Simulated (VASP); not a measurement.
**TaO4: single point with PBE**

TaO4:

```xyz
5
Lattice="-2.3811 2.3811 2.3811 2.3811 -2.3811 2.3811 2.3811 2.3811 -2.3811" Properties=species:S:1:pos:R:3 pbc="T T T"
Ta    0.0000    0.0000    0.0000
O     1.1907    1.1907   -1.1907
O    -1.1907    1.1907    1.1907
O     1.1907   -1.1907    1.1907
O     1.1904    1.1904    1.1904
```

The cell was generated, and may not be a known phase.

| Property | Result |
| --- | --- |
| Program | VASP 6.6.1 |
| Task | single point |
| Functional | PBE |
| Potentials or basis | VASP PAW PBE potentials, release 64 (Ta_pv, O) |
| Cutoff | 600 eV |
| k mesh | 4 × 4 × 4 |
| Occupations | gaussian, width 0.2 eV |
| Spin | no spin polarisation |

The pressure is 0.3 GPa and the band gap on the k mesh is zero (an odd number of electrons rules out a gap without spin polarisation).

Forces on the atoms (eV/Å):
```
Ta   0.000  0.000  0.000
O   -0.001 -0.001  0.001
O    0.001 -0.001 -0.001
O   -0.001  0.001 -0.001
O    0.001  0.001  0.001
```

Levels at points of the mesh, in eV from the Fermi level:
```csv
k point,band 13,band 14,band 15,band 16,band 17,band 18,band 19,band 20,band 21,band 22
"(0.00, 0.00, 0.00)",-3.69,-0.69,-0.27,-0.27,-0.27,1.11,1.11,1.56,1.56,5.01
"(0.50, 0.00, 0.00)",-2.51,-2.38,-2.13,-1.48,-1.18,0.25,0.26,3.89,4.22,5.52
"(0.50, 0.50, 0.50)",-5.94,-0.54,-0.54,-0.54,0.64,0.64,0.64,5.23,5.23,10.22
```

It took 22 s on 1 thread of Intel Xeon 8481C (shared host), peak memory 0.2 GiB.

Caveat: the k points lie up to 0.47 Å⁻¹ apart, too coarse for converged energies and pressures of a metal; spin-orbit coupling is left out, which moves the levels of the heavy elements; an odd number of electrons without spin polarisation forces a metal; a magnetic or distorted state may lie lower.
